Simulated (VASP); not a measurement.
Wanted: the native input for a VASP 6.6.1 run.

| Item | Value |
| --- | --- |
| Task | single point |
| Functional | PBE |
| Potentials or basis | VASP PAW PBE potentials, release 64 (Pd) |
| Cutoff | 400 eV |
| k mesh | 10 × 10 × 10 |
| Occupations | gaussian, width 0.1 eV |
| Spin | no spin polarisation |
| Dipole correction | no |
| Further INCAR settings | ALGO = Normal; EDIFF = 1e-06; NBANDS = 11 |

The structure of Pd lies in POSCAR:

```
Pd
1.0
    0.0000000000      2.9495355677      2.9495355677
    2.9495355677      0.0000000000      2.9495355677
    2.9495355677      2.9495355677      0.0000000000
Pd
1
Direct
    0.0000000000      0.0000000000      0.0000000000
```

The input as run:

INCAR

```
SYSTEM = Pd
PREC = Accurate
ENCUT = 400
EDIFF = 1E-6
ISMEAR = 0
SIGMA = 0.1
LREAL = .FALSE.
LASPH = .TRUE.
NELM = 120
ALGO = Normal
ISIF = 2
LWAVE = .FALSE.
LCHARG = .TRUE.
GGA = PE
LELF = .TRUE.
LVHAR = .TRUE.
NBANDS = 11
GGA_COMPAT = .FALSE.
```

KPOINTS

```
regular mesh
0
G
  10 10 10
  0 0 0
```

Potentials or basis: VASP PAW PBE potentials, release 64 (Pd).

The run is started by

```sh
$ cat potpaw_PBE.64/Pd/POTCAR > POTCAR
$ mpirun -np 1 vasp_std > vasp.out
```

It gave:

```
Pressure               : -5.5 GPa
Band gap on the k mesh : zero (bands 5 and 6 overlap by 0.18 eV)
```

It took 13 s on 1 thread of AMD EPYC 7R13 Processor (Zen 3), with other jobs on the host, peak memory 0.13 GiB.
